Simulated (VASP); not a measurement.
Crystal: Pb.

```
Pb
1.0
     3.48000    0.00000    0.00000
    -1.74000    3.01377    0.00000
     0.00000    0.00000    5.59000
Pb
2
Direct
  0.66667 0.33333 0.75000
  0.33333 0.66667 0.25000
```

This isn't the form of Pb at room conditions, which is fcc.

```yaml
Program: VASP 6.6.1
Task: relaxation of cell and atoms
Functional: BLYP
Potentials_or_basis: VASP PAW PBE potentials, release 64 (Pb_d)
Cutoff: 600 eV
k_mesh: 9 × 9 × 5
Occupations: fermi-dirac, width 0.05 eV
Spin: no spin polarisation
```

At the start: pressure 8.2 GPa; volume 29.31 Å³/atom.

Q: How do energy, volume and symmetry change on relaxing?

A: Over 6 steps the energy falls by 128.8 meV/atom and the volume is 34.97 Å³/atom (+19.3 %); space group P6_3/mmc (No. 194, to 0.1 Å) before and after.

Step by step:
```csv
step,energy change (eV),largest force (eV/Å),pressure (GPa),volume (Å³)
1,0.0000,0.0000,8.25,58.63
2,-0.2502,0.0000,-0.95,72.36
3,-0.2572,0.0000,0.04,69.89
4,-0.2572,0.0000,-0.05,70.13
5,-0.2574,0.0000,-0.05,70.08
6,-0.2577,0.0000,0.00,69.94
```

Final structure:
```cif
data_structure
_symmetry_space_group_name_H-M 'P 1'
_symmetry_Int_Tables_number 1
_cell_length_a 3.6477
_cell_length_b 3.6477
_cell_length_c 6.0694
_cell_angle_alpha 90.000
_cell_angle_beta 90.000
_cell_angle_gamma 120.000
_cell_volume 69.94
loop_
_atom_site_label
_atom_site_type_symbol
_atom_site_fract_x
_atom_site_fract_y
_atom_site_fract_z
_atom_site_occupancy
Pb1 Pb 0.66667 0.33333 0.75000 1
Pb2 Pb 0.33333 0.66667 0.25000 1
```

Caveat: the volume moved by over 15 % at a fixed basis, so the end points are rough; the PAW data sets were made with another functional, which shifts forces and pressure a little.

Timing: a run of the BLYP cell relaxation behind this (2 atoms in its input) needed 2.6 min (wall time) on one MPI rank of Intel Xeon 6975P-C (Granite Rapids). Launch command: `mpirun -np 1 vasp_std > vasp.out`. The host was shared with other jobs, which can slow a run.
